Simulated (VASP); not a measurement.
# CoSi (Pm-3m) in VASP: further runs

The runs below take CoSi through single point, with PBE.

Program: VASP 6.6.1. These are calculated values, not measurements. Logs are shortened: lines on timing, memory, paths and dates and some standing lists are left out, and cuts for length are marked.

## Step 1: The cell of the first run

The structure is cubic, space group Pm-3m (No. 221). Conventional cell: a = 2.871 Å, b = 2.871 Å, c = 2.871 Å, α = 90.00°, β = 90.00°, γ = 90.00°. Co (site symmetry m-3m) has 8 Si at 2.49 Å and 6 Co at 2.87 Å within 3.3 Å. Si (site symmetry m-3m) has 8 Co at 2.49 Å and 6 Si at 2.87 Å within 3.3 Å.

## Step 2: Single point, PBE (11.83 Å³/atom)

INCAR

```
SYSTEM = CoSi
PREC = Accurate
ENCUT = 520
EDIFF = 1E-6
ISMEAR = -1
SIGMA = 0.03
LREAL = .FALSE.
LASPH = .TRUE.
NELM = 100
ALGO = Normal
ISIF = 2
LWAVE = .FALSE.
LCHARG = .FALSE.
GGA = PE
NBANDS = 14
```

KPOINTS

```
regular mesh
0
G
  14 14 14
  0 0 0
```

POSCAR

```
CoSi
1.0
    2.8711157826      0.0000000000      0.0000000000
    0.0000000000      2.8711157826      0.0000000000
    0.0000000000      0.0000000000      2.8711157826
Co Si
1 1
Direct
    0.0000000000      0.0000000000      0.0000000000
    0.5000000000      0.5000000000      0.5000000000
```

Potentials or basis: VASP PAW PBE potentials, release 64 (Co, Si).

Run with:

```
$ cat potpaw_PBE.64/Co/POTCAR potpaw_PBE.64/Si/POTCAR > POTCAR
$ mpirun -np 1 vasp_std > vasp.out
```

OUTCAR:

```text
SYSTEM = CoSi
   PREC = Accurate
   ENCUT = 520
   EDIFF = 1E-6
   ISMEAR = -1
   LREAL = .FALSE.
   LASPH = .TRUE.
   NELM = 100
   ISIF = 2
   GGA = PE

 ion  position               nearest neighbor table
   1  0.000  0.000  0.000-   2 2.49   2 2.49   2 2.49   2 2.49   2 2.49   2 2.49   2 2.49   2 2.49

   2  0.500  0.500  0.500-   1 2.49   1 2.49   1 2.49   1 2.49   1 2.49   1 2.49   1 2.49   1 2.49

  LATTYP: Found a simple cubic cell.
 ALAT       =     2.8711157826

  Lattice vectors:

 A1 = (   2.8711157826,   0.0000000000,   0.0000000000)
 A2 = (   0.0000000000,   2.8711157826,   0.0000000000)
 A3 = (   0.0000000000,   0.0000000000,   2.8711157826)

Analysis of symmetry for initial positions (statically):
=====================================================================
 Subroutine PRICEL returns:
 Original cell was already a primitive cell.

 Routine SETGRP: Setting up the symmetry group for a
 simple cubic supercell.

 Subroutine GETGRP returns: Found 48 space group operations
 (whereof 48 operations were pure point group operations)
 out of a pool of 48 trial point group operations.

The static configuration has the point symmetry O_h .

Analysis of symmetry for dynamics (positions and initial velocities):
=====================================================================
 Subroutine PRICEL returns:
 Original cell was already a primitive cell.

 Routine SETGRP: Setting up the symmetry group for a
 simple cubic supercell.

 Subroutine GETGRP returns: Found 48 space group operations
 (whereof 48 operations were pure point group operations)
 out of a pool of 48 trial point group operations.

The dynamic configuration has the point symmetry O_h .

 Subroutine INISYM returns: Found 48 space group operations
 (whereof 48 operations are pure point group operations),
 and found     1 'primitive' translations

----------------------------------------------------------------------------------------

                                     Primitive cell

  volume of cell :      23.6675

  direct lattice vectors                    reciprocal lattice vectors
     2.871115783  0.000000000  0.000000000     0.348296647  0.000000000  0.000000000
     0.000000000  2.871115783  0.000000000     0.000000000  0.348296647  0.000000000
     0.000000000  0.000000000  2.871115783     0.000000000  0.000000000  0.348296647

  length of vectors
     2.871115783  2.871115783  2.871115783     0.348296647  0.348296647  0.348296647

  position of ions in fractional coordinates (direct lattice)
     0.000000000  0.000000000  0.000000000
     0.500000000  0.500000000  0.500000000

  ion indices of the primitive-cell ions
   primitive index   ion index
                 1           1
                 2           2

----------------------------------------------------------------------------------------

 KPOINTS: regular mesh

Automatic generation of k-mesh.
 Grid dimensions read from file:
 generate k-points for:   14   14   14

 Generating k-lattice:

  Cartesian coordinates                     Fractional coordinates (reciprocal lattice)
     0.024878332  0.000000000  0.000000000     0.071428571  0.000000000  0.000000000
     0.000000000  0.024878332  0.000000000     0.000000000  0.071428571  0.000000000
     0.000000000  0.000000000  0.024878332     0.000000000  0.000000000  0.071428571

  Length of vectors
     0.024878332  0.024878332  0.024878332

  Shift w.r.t. Gamma in fractional coordinates (k-lattice)
     0.000000000  0.000000000  0.000000000

 Subroutine IBZKPT returns following result:
 ===========================================

 Found    120 irreducible k-points:

 Following reciprocal coordinates:
            Coordinates               Weight
  0.000000  0.000000  0.000000      1.000000
  0.071429  0.000000  0.000000      6.000000
  0.142857  0.000000  0.000000      6.000000
  0.214286  0.000000  0.000000      6.000000
  0.285714  0.000000  0.000000      6.000000
  0.357143  0.000000  0.000000      6.000000
[... 16 lines left out ...]
  0.285714  0.214286  0.000000     24.000000
  0.357143  0.214286  0.000000     24.000000
 [... further k-points ...]
   k-points           NKPTS =    120   k-points in BZ     NKDIM =    120   number of bands    NBANDS=     14
   number of dos      NEDOS =    301   number of ions     NIONS =      2
   total plane-waves  NPLWV =  13824
   dimension x,y,z NGX =    24 NGY =   24 NGZ =   24
   dimension x,y,z NGXF=    48 NGYF=   48 NGZF=   48
   ions per type =               1   1
   NGX,Y,Z   is equivalent  to a cutoff of  13.90, 13.90, 13.90 a.u.
   NGXF,Y,Z  is equivalent  to a cutoff of  27.79, 27.79, 27.79 a.u.
 SYSTEM =  CoSi
   PREC   = accura    normal or accurate (medium, high low for compatibility)
   ISTART =      0    job   : 0-new  1-cont  2-samecut
   ICHARG =      2    charge: 1-file 2-atom 10-const
   ISPIN  =      1    spin polarized calculation?
   LNONCOLLINEAR =      F non collinear calculations
   LSORBIT =      F    spin-orbit coupling
   LASPH  =      T    aspherical Exc in radial PAW
   ENCUT  =  520.0 eV  38.22 Ry    6.18 a.u.   5.34  5.34  5.34*2*pi/ulx,y,z
   NELM   =    100;   NELMIN=  2; NELMDL= -5     # of ELM steps
   EDIFF  = 0.1E-05   stopping-criterion for ELM
   LREAL  =      F    real-space projection
   EDIFFG = 0.1E-04   stopping-criterion for IOM
   NSW    =      0    number of steps for IOM
   IBRION =     -1    ionic relax: 0-MD 1-quasi-New 2-CG
   NFREE  =      0    steps in history (QN), initial steepest desc. (CG)
   ISIF   =      2    stress and relaxation
   ISYM   =      2    0-nonsym 1-usesym 2-fastsym
   POTIM  = 0.5000    time-step for ionic-motion
   TEBEG  =    0.0;   TEEND  =   0.0 temperature during run
   PSTRESS=    0.0 pullay stress
   NELECT =      13.0000    total number of electrons
   NUPDOWN=      -1.0000    fix difference up-down
   EMIN   =  10.00;   EMAX   =-10.00  energy-range for DOS
   EFERMI =   0.00;   METHOD = LEGACY
   ISMEAR =    -1;   SIGMA  =   0.03  broadening in eV -4-tet -1-fermi 0-gaus
   EFERMI_NEDOS =   21; number of points for ismear=-14 and -15
   IALGO  =     38    algorithm
   IMIX   =      4    mixing-type and parameters
     AMIX     =   0.40;   BMIX     =  1.00
     AMIX_MAG =   1.60;   BMIX_MAG =  1.00
  volume/ion in A,a.u.               =      11.83        79.86
  Fermi-wavevector in a.u.,A,eV,Ry     =   1.340722  2.533596 24.456937  1.797534
  Thomas-Fermi vector in A             =   2.469012
   LORBIT       =      0    0 simple, 1 ext, 2 COOP (PROOUT), +10 PAW based schemes
   GGA     = PE    functional components
   LHFCALC =     F    Hartree Fock is set to
   AEXX    =    0.0000 exact exchange contribution
   IVDW    =     0    specifies the selected vdW correction
   LEPSILON=     F    determine dielectric tensor
   LRPA    =     F    only Hartree local field effects (RPA)
 non-spin polarized calculation
  energy-cutoff  :      520.00
  volume of cell :       23.67
 maximum number of plane-waves:       657
 NGX is ok and might be reduce to    24
   NGX = 11   NGY = 11   NGZ = 11

 number of electron      13.0000000 magnetization

 Free energy of the ion-electron system (eV)
  ---------------------------------------------------
  ext. energy  EPLUGINS =         0.00000000
  ---------------------------------------------------
  free energy    TOTEN  =       -13.13694486 eV

  energy without entropy =      -13.12890361  energy(sigma->0) =      -13.13292423

 E-fermi :  11.2190     XC(G=0): -12.4647

 val. band max:       11.2047030994   @ k =   0.2857   0.0714   0.0000
 cond. band min:      11.2191984364   @ k =   0.5000   0.3571   0.2857
 fundamental gap:      0.0144953370
 Fermi energy:        11.2190377579

 k-point     1 :       0.0000    0.0000    0.0000
  band No.  band energies     occupation
      1      -2.0481      2.00000
      2       8.1001      2.00000
      3       8.1001      2.00000
      4      10.2079      2.00000
      5      10.2079      2.00000
      6      10.2079      2.00000
      7      14.0931      0.00000
      8      14.0931      0.00000
      9      14.0931      0.00000
     10      18.7031      0.00000
     11      18.7031      0.00000
     12      21.7842      0.00000
     13      30.0609      0.00000
     14      30.0609      0.00000

 k-point     2 :       0.0714    0.0000    0.0000
  band No.  band energies     occupation
      1      -1.9569      2.00000
      2       8.0401      2.00000
      3       8.1302      2.00000
      4      10.1259      2.00000
      5      10.1259      2.00000
      6      10.2143      2.00000
      7      13.4939      0.00000
      8      14.2543      0.00000
      9      14.2543      0.00000
     10      18.6800      0.00000
     11      19.2389      0.00000
     12      22.1372      0.00000
     13      29.0966      0.00000
     14      29.0966      0.00000

 k-point     3 :       0.1429    0.0000    0.0000
  band No.  band energies     occupation
      1      -1.6849      2.00000
      2       7.7935      2.00000
      3       8.2162      2.00000
      4       9.9195      2.00000
      5       9.9195      2.00000
      6      10.2321      2.00000
      7      12.3958      0.00000
      8      14.6999      0.00000
      9      14.6999      0.00000
     10      18.6122      0.00000
     11      20.0501      0.00000
     12      23.3426      0.00000
     13      27.3942      0.00000
     14      27.3942      0.00000
[... 324 lines left out ...]
 k-point    23 :       0.2857    0.2143    0.0000
  band No.  band energies     occupation
      1       0.1288      2.00000
      2       6.6947      2.00000
      3       7.8084      2.00000
      4       9.1477      2.00000
      5       9.5201      2.00000
      6       9.9189      2.00000
      7      11.4483      0.00096
      8      13.0640      0.00000
      9      16.9892      0.00000
     10      18.9386      0.00000
     11      20.8384      0.00000
     12      24.3547      0.00000
     13      25.0988      0.00000
     14      26.9570      0.00000

 k-point    24 :       0.3571    0.2143    0.0000
  band No.  band energies     occupation
      1       0.8428      2.00000
      2       5.6223      2.00000
      3       8.0523      2.00000
      4       9.0605      2.00000
      5       9.3699      2.00000
      6       9.9485      2.00000
      7      11.1724      1.65113
      8      13.6036      0.00000
      9      17.6900      0.00000
     10      17.9434      0.00000
     11      20.6634      0.00000
     12      23.1707      0.00000
     13      25.5828      0.00000
     14      26.8648      0.00000

 [... further k-points ...]

------------------------ aborting loop because EDIFF is reached ----------------------------------------

  FORCE on cell =-STRESS in cart. coord.  units (eV):
  Direction    XX          YY          ZZ          XY          YZ          ZX
  --------------------------------------------------------------------------------------
  -------------------------------------------------------------------------------------
  Total       -2.4747613     -2.4747613     -2.4747613      0.0000000      0.0000000     -0.0000000
  in kB     -167.5296881   -167.5296881   -167.5296881      0.0000000      0.0000000     -0.0000000
  external PRESSURE =    -167.5296881 kB  Pullay stress =       0.0000000 kB

 VOLUME and BASIS-vectors are now :
 -----------------------------------------------------------------------------
  energy-cutoff  :      520.00
  volume of cell :       23.67
      direct lattice vectors                 reciprocal lattice vectors
     2.871115783  0.000000000  0.000000000     0.348296647  0.000000000  0.000000000
     0.000000000  2.871115783  0.000000000     0.000000000  0.348296647  0.000000000
     0.000000000  0.000000000  2.871115783     0.000000000  0.000000000  0.348296647

 POSITION                                       TOTAL-FORCE (eV/Angst)
 -----------------------------------------------------------------------------------
      0.00000      0.00000      0.00000         0.000000      0.000000      0.000000
      1.43556      1.43556      1.43556         0.000000      0.000000      0.000000
 -----------------------------------------------------------------------------------
    total drift:                                0.000000      0.000000      0.000000

  FREE ENERGIE OF THE ION-ELECTRON SYSTEM (eV)
  ---------------------------------------------------
  free  energy   TOTEN  =       -13.1369448597 eV

  energy  without entropy=      -13.1289036085  energy(sigma->0) =      -13.13292423
```

Wall time 20 s (1 thread of Intel Xeon Platinum 8259CL at 2.50GHz (Skylake/Cascade Lake), shared host); peak memory 0.16 GiB.

What came out:

```yaml
Free_energy: -13.1369 eV
Pressure: -16.8 GPa
Band_gap_on_the_k_mesh: zero (an odd number of electrons rules out a gap without spin polarisation)
```

Levels at points of the mesh, in eV from the Fermi level:
| k point | band 5 | band 6 | band 7 | band 8 | band 9 | band 10 |
| --- | --- | --- | --- | --- | --- | --- |
| (0.00, 0.00, 0.00) | -1.01 | -1.01 | 2.87 | 2.87 | 2.87 | 7.48 |
| (0.50, 0.00, 0.00) | -2.16 | -0.88 | -0.12 | 6.89 | 7.42 | 7.42 |
| (0.50, 0.50, 0.00) | -1.71 | -1.71 | -0.35 | 1.29 | 1.90 | 7.43 |
| (0.50, 0.50, 0.50) | -0.31 | -0.31 | 1.62 | 1.62 | 1.62 | 3.34 |

Caveat: the cell stands under tension; the run has no spin polarisation.

## Step 3: Single point, PBE (12.69 Å³/atom)

This run uses another cell than the first one, of 12.69 Å³/atom.

INCAR

```
  PREC = Accurate
  ENCUT = 520
  EDIFF = 1E-6
  ISMEAR = -1
  SIGMA = 0.03
  LREAL = False
  LASPH = True
  NELM = 80
  ALGO = Normal
  ISIF = 2
  LWAVE = False
  LCHARG = False
  GGA = PE
  NBANDS = 14
```

KPOINTS

```
Automatic mesh
0
Gamma
  14 14 14
```

POSCAR

```
CoSi
1.0
    2.9390962855      0.0000000000      0.0000000000
    0.0000000000      2.9390962855      0.0000000000
    0.0000000000      0.0000000000      2.9390962855
Co Si
1 1
Direct
    0.0000000000      0.0000000000      0.0000000000
    0.5000000000      0.5000000000      0.5000000000
```

Potentials or basis: VASP PAW PBE potentials, release 64 (Co, Si).

Run with:

```
$ cat potpaw_PBE.64/Co/POTCAR potpaw_PBE.64/Si/POTCAR > POTCAR
$ mpirun -np 1 vasp_std > vasp.out
```

It took 20 s on 1 thread of Intel Xeon Platinum 8259CL at 2.50GHz (Skylake/Cascade Lake), shared host; peak memory 0.17 GiB.

Results (log left out):

* Free energy: -12.9144 eV
* Pressure: -24.0 GPa
* Band gap on the k mesh: zero (an odd number of electrons rules out a gap without spin polarisation)

Levels at points of the mesh, in eV from the Fermi level:
```tsv
k point	band 4	band 5	band 6	band 7	band 8	band 9	band 10	band 11
(0.00, 0.00, 0.00)	-0.89	-0.89	-0.89	2.74	2.74	2.74	7.36	7.36
(0.50, 0.00, 0.00)	-1.94	-1.94	-0.78	-0.10	6.91	6.91	6.98	9.04
(0.50, 0.50, 0.00)	-2.98	-1.51	-1.51	-0.31	1.05	1.79	6.95	12.39
(0.50, 0.50, 0.50)	-2.45	-0.27	-0.27	1.76	1.76	1.76	3.11	3.11
```

Caveat: the cell stands under tension; the run has no spin polarisation.
